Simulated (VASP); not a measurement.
# SiO2 (P1) in VASP: notebook

The runs below take SiO2 through single point, with PBE.

Program: VASP 6.6.1. These are calculated values, not measurements. Logs are shortened: lines on timing, memory, paths and dates and some standing lists are left out, and cuts for length are marked.

## Step 1: The cell of the first run

The typed cell holds 9 atoms: a = 5.022 Å, b = 5.022 Å, c = 5.510 Å, α = 90.00°, β = 90.00°, γ = 120.00°.

## Step 2: Single point, PBE (atoms displaced along several vibrational modes)

Input file INCAR:

```
SYSTEM = SiO2
PREC = Accurate
ENCUT = 600
EDIFF = 1E-6
ISMEAR = 0
SIGMA = 0.05
LREAL = .FALSE.
LASPH = .TRUE.
NELM = 120
ALGO = Normal
ISIF = 2
LWAVE = .FALSE.
LCHARG = .FALSE.
GGA = PE
NBANDS = 34
GGA_COMPAT = .FALSE.
```

Input file KPOINTS:

```
regular mesh
0
G
  6 6 4
  0 0 0
```

Input file POSCAR:

```
SiO2
1.0
    5.0216032327      0.0000000000      0.0000000000
   -2.5108016163      4.3488359672      0.0000000000
    0.0000000000      0.0000000000      5.5097042161
Si O
3 6
Direct
    0.4725873379     -0.0092310263      0.3360743953
   -0.0059826603      0.4797550278      0.6610155309
    0.5317460158      0.5284976498      0.0029100738
    0.4149095370      0.2335378108      0.1838866564
    0.7113056690      0.1528415554      0.5619741598
    0.8577327370      0.6128630749      0.8702948954
    0.2670453864      0.4386870115      0.7906498815
    0.1418080397      0.7268188423      0.4401459220
    0.6100938604      0.8369691202      0.1530484849
```

Potentials or basis: VASP PAW PBE potentials, release 64 (Si, O).

Command:

```console
$ cat potpaw_PBE.64/Si/POTCAR potpaw_PBE.64/O/POTCAR > POTCAR
$ mpirun -np 1 vasp_std > vasp.out
```

OUTCAR:

```text
SYSTEM = SiO2
   PREC = Accurate
   ENCUT = 600
   EDIFF = 1E-6
   ISMEAR = 0
   LREAL = .FALSE.
   LASPH = .TRUE.
   NELM = 120
   ISIF = 2
   GGA = PE

 ion  position               nearest neighbor table
   1  0.473  0.991  0.336-   9 1.62   4 1.62   8 1.63   5 1.63   2 3.07   3 3.09   2 3.11
   2  0.994  0.480  0.661-   8 1.63   5 1.64   6 1.64   7 1.65   1 3.07   3 3.09   1 3.11
   3  0.532  0.528  0.003-   9 1.62   4 1.63   6 1.64   7 1.65   1 3.09   2 3.09
   4  0.415  0.234  0.184-   1 1.62   3 1.63
   5  0.711  0.153  0.562-   1 1.63   2 1.64
   6  0.858  0.613  0.870-   3 1.64   2 1.64
   7  0.267  0.439  0.791-   2 1.65   3 1.65
   8  0.142  0.727  0.440-   1 1.63   2 1.63
   9  0.610  0.837  0.153-   1 1.62   3 1.62

  LATTYP: Found a hexagonal cell.
 ALAT       =     5.0216032327
 C/A-ratio  =     1.0972002288

  Lattice vectors:

 A1 = (   5.0216032327,   0.0000000000,   0.0000000000)
 A2 = (  -2.5108016163,   4.3488359672,   0.0000000000)
 A3 = (   0.0000000000,   0.0000000000,   5.5097042161)

Analysis of symmetry for initial positions (statically):
=====================================================================
 Subroutine PRICEL returns:
 Original cell was already a primitive cell.

 Routine SETGRP: Setting up the symmetry group for a
 hexagonal supercell.

 Subroutine GETGRP returns: Found  1 space group operations
 (whereof  1 operations were pure point group operations)
 out of a pool of 24 trial point group operations.

The static configuration has the point symmetry C_1 .

Analysis of symmetry for dynamics (positions and initial velocities):
=====================================================================
 Subroutine PRICEL returns:
 Original cell was already a primitive cell.

 Routine SETGRP: Setting up the symmetry group for a
 hexagonal supercell.

 Subroutine GETGRP returns: Found  1 space group operations
 (whereof  1 operations were pure point group operations)
 out of a pool of 24 trial point group operations.

The dynamic configuration has the point symmetry C_1 .

 Subroutine INISYM returns: Found  1 space group operations
 (whereof  1 operations are pure point group operations),
 and found     1 'primitive' translations

----------------------------------------------------------------------------------------

                                     Primitive cell

  volume of cell :     120.3216

  direct lattice vectors                    reciprocal lattice vectors
     5.021603233  0.000000000  0.000000000     0.199139588  0.114973295  0.000000000
    -2.510801616  4.348835967  0.000000000     0.000000000  0.229946590  0.000000000
     0.000000000  0.000000000  5.509704216     0.000000000  0.000000000  0.181497946

  length of vectors
     5.021603233  5.021603233  5.509704216     0.229946590  0.229946590  0.181497946

  position of ions in fractional coordinates (direct lattice)
     0.472587338  0.990768974  0.336074395
     0.994017340  0.479755028  0.661015531
     0.531746016  0.528497650  0.002910074
     0.414909537  0.233537811  0.183886656
     0.711305669  0.152841555  0.561974160
     0.857732737  0.612863075  0.870294895
     0.267045386  0.438687012  0.790649882
     0.141808040  0.726818842  0.440145922
     0.610093860  0.836969120  0.153048485

  ion indices of the primitive-cell ions
   primitive index   ion index
                 1           1
                 2           2
                 3           3
                 4           4
                 5           5
                 6           6
                 7           7
                 8           8
                 9           9

----------------------------------------------------------------------------------------

 KPOINTS: regular mesh

Automatic generation of k-mesh.
 Grid dimensions read from file:
 generate k-points for:    6    6    4

 Generating k-lattice:

  Cartesian coordinates                     Fractional coordinates (reciprocal lattice)
     0.033189931  0.019162216  0.000000000     0.166666667 -0.000000000  0.000000000
     0.000000000  0.038324432  0.000000000     0.000000000  0.166666667  0.000000000
     0.000000000  0.000000000  0.045374487     0.000000000  0.000000000  0.250000000

  Length of vectors
     0.038324432  0.038324432  0.045374487

  Shift w.r.t. Gamma in fractional coordinates (k-lattice)
     0.000000000  0.000000000  0.000000000

 Subroutine IBZKPT returns following result:
 ===========================================

 Found     76 irreducible k-points:

 Following reciprocal coordinates:
            Coordinates               Weight
  0.000000  0.000000  0.000000      1.000000
  0.166667  0.000000  0.000000      2.000000
  0.000000  0.166667  0.000000      2.000000
 -0.166667  0.166667  0.000000      2.000000
  0.333333  0.000000  0.000000      2.000000
  0.000000  0.333333  0.000000      2.000000
[... 16 lines left out ...]
  0.000000  0.166667  0.250000      2.000000
 -0.166667  0.166667  0.250000      2.000000
 [... further k-points ...]
   k-points           NKPTS =     76   k-points in BZ     NKDIM =     76   number of bands    NBANDS=     34
   number of dos      NEDOS =    301   number of ions     NIONS =      9
   total plane-waves  NPLWV =  76800
   dimension x,y,z NGX =    40 NGY =   40 NGZ =   48
   dimension x,y,z NGXF=    80 NGYF=   80 NGZF=   96
   ions per type =               3   6
   NGX,Y,Z   is equivalent  to a cutoff of  13.24, 13.24, 14.48 a.u.
   NGXF,Y,Z  is equivalent  to a cutoff of  26.48, 26.48, 28.97 a.u.
 SYSTEM =  SiO2
   PREC   = accura    normal or accurate (medium, high low for compatibility)
   ISTART =      0    job   : 0-new  1-cont  2-samecut
   ICHARG =      2    charge: 1-file 2-atom 10-const
   ISPIN  =      1    spin polarized calculation?
   LNONCOLLINEAR =      F non collinear calculations
   LSORBIT =      F    spin-orbit coupling
   LASPH  =      T    aspherical Exc in radial PAW
   ENCUT  =  600.0 eV  44.10 Ry    6.64 a.u.  10.03 10.03 11.00*2*pi/ulx,y,z
   NELM   =    120;   NELMIN=  2; NELMDL= -5     # of ELM steps
   EDIFF  = 0.1E-05   stopping-criterion for ELM
   LREAL  =      F    real-space projection
   EDIFFG = 0.1E-04   stopping-criterion for IOM
   NSW    =      0    number of steps for IOM
   IBRION =     -1    ionic relax: 0-MD 1-quasi-New 2-CG
   NFREE  =      0    steps in history (QN), initial steepest desc. (CG)
   ISIF   =      2    stress and relaxation
   ISYM   =      2    0-nonsym 1-usesym 2-fastsym
   POTIM  = 0.5000    time-step for ionic-motion
   TEBEG  =    0.0;   TEEND  =   0.0 temperature during run
   PSTRESS=    0.0 pullay stress
   NELECT =      48.0000    total number of electrons
   NUPDOWN=      -1.0000    fix difference up-down
   EMIN   =  10.00;   EMAX   =-10.00  energy-range for DOS
   EFERMI =   0.00;   METHOD = LEGACY
   ISMEAR =     0;   SIGMA  =   0.05  broadening in eV -4-tet -1-fermi 0-gaus
   EFERMI_NEDOS =   21; number of points for ismear=-14 and -15
   IALGO  =     38    algorithm
   IMIX   =      4    mixing-type and parameters
     AMIX     =   0.40;   BMIX     =  1.00
     AMIX_MAG =   1.60;   BMIX_MAG =  1.00
  volume/ion in A,a.u.               =      13.37        90.22
  Fermi-wavevector in a.u.,A,eV,Ry     =   1.205149  2.277401 19.760879  1.452384
  Thomas-Fermi vector in A             =   2.340853
   LORBIT       =      0    0 simple, 1 ext, 2 COOP (PROOUT), +10 PAW based schemes
   GGA     = PE    functional components
   LHFCALC =     F    Hartree Fock is set to
   AEXX    =    0.0000 exact exchange contribution
   IVDW    =     0    specifies the selected vdW correction
   LEPSILON=     F    determine dielectric tensor
   LRPA    =     F    only Hartree local field effects (RPA)
 non-spin polarized calculation
 Gauss-broadening in eV      SIGMA  =   0.05
  energy-cutoff  :      600.00
  volume of cell :      120.32
 maximum number of plane-waves:      4044
   NGX = 21   NGY = 21   NGZ = 23

 number of electron      48.0000003 magnetization

 Free energy of the ion-electron system (eV)
  ---------------------------------------------------
  ext. energy  EPLUGINS =         0.00000000
  ---------------------------------------------------
  free energy    TOTEN  =       -71.06811101 eV

  energy without entropy =      -71.06811101  energy(sigma->0) =      -71.06811101

 E-fermi :   0.9200     XC(G=0):  -8.9143

 val. band max:        0.7014656696   @ k =   0.5000  -0.0000   0.0000
 cond. band min:       6.2060687655   @ k =   0.0000   0.0000   0.0000
 fundamental gap:      5.5046030959
 Fermi energy:         0.9200454979

 k-point     1 :       0.0000    0.0000    0.0000
  band No.  band energies     occupation
      1     -18.5763      2.00000
      2     -17.2212      2.00000
      3     -17.0112      2.00000
      4     -16.6745      2.00000
      5     -16.5828      2.00000
      6     -16.2775      2.00000
[... 26 lines left out ...]
     33      13.0196      0.00000
     34      13.1702      0.00000

 k-point     2 :       0.1667    0.0000    0.0000
  band No.  band energies     occupation
      1     -18.5040      2.00000
      2     -17.2746      2.00000
      3     -17.0428      2.00000
      4     -16.6569      2.00000
      5     -16.5885      2.00000
      6     -16.3158      2.00000
[... 26 lines left out ...]
     33      12.6821      0.00000
     34      13.0317      0.00000

 k-point     3 :       0.0000    0.1667    0.0000
  band No.  band energies     occupation
      1     -18.4949      2.00000
      2     -17.2134      2.00000
      3     -17.1596      2.00000
      4     -16.6553      2.00000
      5     -16.5765      2.00000
      6     -16.2811      2.00000
[... 26 lines left out ...]
     33      12.6751      0.00000
     34      12.9678      0.00000

 k-point     4 :      -0.1667    0.1667    0.0000
  band No.  band energies     occupation
      1     -18.5067      2.00000
      2     -17.2691      2.00000
      3     -17.0436      2.00000
      4     -16.6776      2.00000
      5     -16.5696      2.00000
      6     -16.3148      2.00000
[... 26 lines left out ...]
     33      12.7969      0.00000
     34      12.9384      0.00000

 k-point     5 :       0.3333    0.0000    0.0000
  band No.  band energies     occupation
      1     -18.3137      2.00000
      2     -17.4757      2.00000
      3     -17.0591      2.00000
      4     -16.6156      2.00000
      5     -16.5913      2.00000
      6     -16.4034      2.00000
[... 621 lines left out ...]
 k-point    22 :       0.1667    0.0000    0.2500
  band No.  band energies     occupation
      1     -18.4089      2.00000
      2     -17.6186      2.00000
      3     -16.8292      2.00000
      4     -16.6090      2.00000
      5     -16.5820      2.00000
      6     -16.3224      2.00000
[... 26 lines left out ...]
     33      12.5667      0.00000
     34      12.9905      0.00000

 k-point    23 :       0.0000    0.1667    0.2500
  band No.  band energies     occupation
      1     -18.3916      2.00000
      2     -17.6437      2.00000
      3     -16.8492      2.00000
      4     -16.6424      2.00000
      5     -16.5619      2.00000
      6     -16.2788      2.00000
[... 26 lines left out ...]
     33      12.3147      0.00000
     34      12.7881      0.00000

 k-point    24 :      -0.1667    0.1667    0.2500
  band No.  band energies     occupation
      1     -18.4036      2.00000
      2     -17.6441      2.00000
      3     -16.7632      2.00000
      4     -16.6742      2.00000
      5     -16.5640      2.00000
      6     -16.3183      2.00000
[... 26 lines left out ...]
     33      12.5441      0.00000
     34      12.8556      0.00000

 [... further k-points ...]

------------------------ aborting loop because EDIFF is reached ----------------------------------------

  FORCE on cell =-STRESS in cart. coord.  units (eV):
  Direction    XX          YY          ZZ          XY          YZ          ZX
  --------------------------------------------------------------------------------------
  -------------------------------------------------------------------------------------
  Total       -1.8881486     -0.7532982     -1.5316904     -1.1684345     -0.2126065     -1.7509030
  in kB      -25.1421867    -10.0307593    -20.3956643    -15.5586260     -2.8310225    -23.3146534
  external PRESSURE =     -18.5228701 kB  Pullay stress =       0.0000000 kB

 VOLUME and BASIS-vectors are now :
 -----------------------------------------------------------------------------
  energy-cutoff  :      600.00
  volume of cell :      120.32
      direct lattice vectors                 reciprocal lattice vectors
     5.021603233  0.000000000  0.000000000     0.199139588  0.114973295  0.000000000
    -2.510801616  4.348835967  0.000000000     0.000000000  0.229946590  0.000000000
     0.000000000  0.000000000  5.509704216     0.000000000  0.000000000  0.181497946

 POSITION                                       TOTAL-FORCE (eV/Angst)
 -----------------------------------------------------------------------------------
     -0.11448      4.30869      1.85167        -0.081013      0.124994     -0.045774
      3.78699      2.08638      3.64200         0.163004      0.089704      1.011607
      1.34326      2.29835      0.01603         0.160283     -0.193292     -0.850877
      1.49714      1.01562      1.01316        -0.112979      0.409047     -0.008958
      3.18814      0.66468      3.09631         0.220187      0.255040     -0.168582
      2.76842      2.66524      4.79507        -0.152590     -0.379726     -0.186059
      0.23954      1.90778      4.35625        -0.104501      0.064916      0.184298
     -1.11279      3.16082      2.42507        -0.070946     -0.178454      0.127553
      0.96219      3.63984      0.84325        -0.021445     -0.192228     -0.063207
 -----------------------------------------------------------------------------------
    total drift:                               -0.000313     -0.000540     -0.000125

  FREE ENERGIE OF THE ION-ELECTRON SYSTEM (eV)
  ---------------------------------------------------
  free  energy   TOTEN  =       -71.0681110108 eV

  energy  without entropy=      -71.0681110108  energy(sigma->0) =      -71.06811101
```

It took 5.3 min on 1 thread of Oxide Virtual Turin-like, shared host; peak memory 0.4 GiB.

Results:

- Free energy: -71.0681 eV
- Pressure: -1.9 GPa
- Largest force: 1.029 eV/Å
- Band gap on the k mesh: 5.50 eV (least direct gap 5.68 eV)

Forces on the atoms (eV/Å):
```
Si  -0.081  0.125 -0.046
Si   0.163  0.090  1.012
Si   0.160 -0.193 -0.851
O   -0.113  0.409 -0.009
O    0.220  0.255 -0.169
O   -0.153 -0.380 -0.186
O   -0.105  0.065  0.184
O   -0.071 -0.178  0.128
O   -0.021 -0.192 -0.063
```

Caveat: the cell differs from its parent crystal (atoms displaced along several vibrational modes); forces of over 1 eV/Å act on the atoms, so gaps and moduli don't describe the material at rest. A k mesh can miss the band edges.

(Continued in part 2 of 2.)
